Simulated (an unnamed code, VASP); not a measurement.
SiN: VASP beside the unnamed code

```xyz
4
Lattice="2.5875 0.0000 0.0000 -1.2938 2.2408 0.0000 0.0000 0.0000 4.4645" Properties=species:S:1:pos:R:3 pbc="T T T"
Si    1.2938    0.7469    3.3484
Si    0.0000    1.4939    1.1161
N     0.0000    0.0000    0.0000
N     0.0000    0.0000    2.2323
```

Alike in both runs: task relaxation of cell and atoms; functional r2SCAN; k mesh 12 × 12 × 4; occupations gaussian, width 0.1 eV; no spin polarisation.

|  | VASP | unnamed code |
| --- | --- | --- |
| version | VASP 6.6.1 | unnamed code |
| potentials or method | VASP PAW PBE potentials, release 64 (Si, N), cutoff 600 eV | scalar-relativistic, plane waves, PAW |
| valence electrons in the cell | 18 | 18 |

```csv
,VASP,unnamed code,unnamed code less VASP
"gap on the k mesh at the Fermi level, each at its own relaxed structure (eV)",none,none,-
relaxed volume (Å³/atom),8.36,8.37,+0.019
relaxed length of the cell vector where the two differ most in proportion (Å),5.283,5.290,+0.0073
```

VASP's potentials were made for PBE, not for r2SCAN. A gap of «none» marks a metal or a gap that the smearing closes.

Noted on VASP's run: the volume moved by over 15 %.

Run times:

|  | VASP | unnamed code |
| --- | --- | --- |
| wall time | not given | 56 s |
| run on | 1 core | 1 thread |
| processor | Intel Xeon 8259CL | AMD EPYC (Zen 3) |
| launch command | `mpirun -np 1 vasp_std > vasp.out` | `dft run input.yaml --threads 1 --pin off --max-ram 2560MiB --backend cpu --events-out ev --progress --plain --runs-dir out` |

Each run was timed once on a shared host, so it is rough. The unnamed code's time covers its whole relaxation, of 9 steps. The unnamed code was a development build.
